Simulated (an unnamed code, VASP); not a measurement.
**Tl in VASP and in the unnamed code**

```
Tl
1.0
     1.97245   -6.10376    0.00000
     1.97245    6.10376    0.00000
     0.00000    0.00000    5.18571
Tl
4
Direct
  0.13130 0.86870 0.99994
  0.63130 0.36870 0.50006
  0.86870 0.13130 0.00006
  0.36870 0.63130 0.49994
```

Alike in both runs: functional r2SCAN; k mesh 6 × 6 × 4; occupations gaussian, width 0.1 eV; no spin polarisation.

The unnamed code relaxed the structure, and its values are those at the end. VASP's run is a single point on that final structure, the one shown.

```csv
,VASP,unnamed code
version,VASP 6.6.1,unnamed code
potentials or method,"VASP PAW PBE potentials, release 64 (Tl_d)","scalar-relativistic, plane waves, PAW"
plane-wave cutoff (eV),520,500
valence electrons in the cell,52,52
```

```tsv
	VASP	unnamed code	unnamed code less VASP
gap on the k mesh at the Fermi level (eV)	none	none	-
pressure (GPa)	-0.2	-0.1	+0.04
rms of the force components (eV/Å)	0.013	0.013	0.0000
```

VASP's potentials were made for PBE, not for r2SCAN. A gap of «none» marks a metal or a gap that the smearing closes.

Spin-orbit coupling is off throughout.
